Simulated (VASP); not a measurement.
Here is a VASP 6.6.1 calculation.

The input POSCAR:

```
BaZrO3
1.0
    4.2051759293      0.0000000000      0.0000000000
    0.0000000000      4.2051759293      0.0000000000
    0.0000000000      0.0000000000      4.2051759293
Ba Zr O
1 1 3
Direct
    0.0000000000      0.0000000000      0.0000000000
    0.5000000000      0.5000000000      0.5000000000
    0.0000000000      0.5000000000      0.5000000000
    0.5000000000      0.0000000000      0.5000000000
    0.5000000000      0.5000000000      0.0000000000
```

The input INCAR.step1:

```
SYSTEM = BaZrO3
PREC = Accurate ; ENCUT = 660
ISMEAR = 0 ; SIGMA = 0.02
LREAL = .FALSE. ; LASPH = .TRUE.
NELM = 120 ; NBANDS = 28
GGA = PE ; ALGO = Normal
EDIFF = 1E-5 ; LWAVE = .TRUE.
LCHARG = .FALSE. ; GGA_COMPAT = .FALSE.
```

Contents of INCAR.step2:

```
SYSTEM = BaZrO3
PREC = Accurate ; ENCUT = 660
EDIFF = 1E-6 ; ISMEAR = 0
SIGMA = 0.02 ; LREAL = .FALSE.
LASPH = .TRUE. ; NELM = 120
ALGO = Normal ; ISIF = 2
LWAVE = .FALSE. ; LCHARG = .FALSE.
METAGGA = R2SCAN ; LMIXTAU = .TRUE.
NBANDS = 28 ; ISTART = 1
GGA_COMPAT = .FALSE.
```

KPOINTS

```
regular mesh
0
G
  6 6 6
  0 0 0
```

Potentials or basis: VASP PAW PBE potentials, release 64 (Ba_sv, Zr_sv, O).

Command:

```bash
$ cat potpaw_PBE.64/Ba_sv/POTCAR potpaw_PBE.64/Zr_sv/POTCAR potpaw_PBE.64/O/POTCAR > POTCAR
$ cp INCAR.step1 INCAR
$ mpirun -np 1 vasp_std > vasp.out
$ cp INCAR.step2 INCAR
$ mpirun -np 1 vasp_std > vasp.out
```

Task: Predict the band gap on the k mesh.

Result: 3.68 eV (least direct gap 3.94 eV).

Task: What does it give for the pressure?

Result: 0.8 GPa.

Caveat: the PAW data sets were made with another functional, which shifts forces and pressure a little; spin-orbit coupling is left out, which moves the levels of the heavy elements. A k mesh can miss the band edges.

Time and hardware: the r2SCAN single point behind this (5 atoms in its input) took 3.1 min of wall time on one MPI rank of Intel Xeon (Emerald Rapids). The host was shared, so the time is rough.
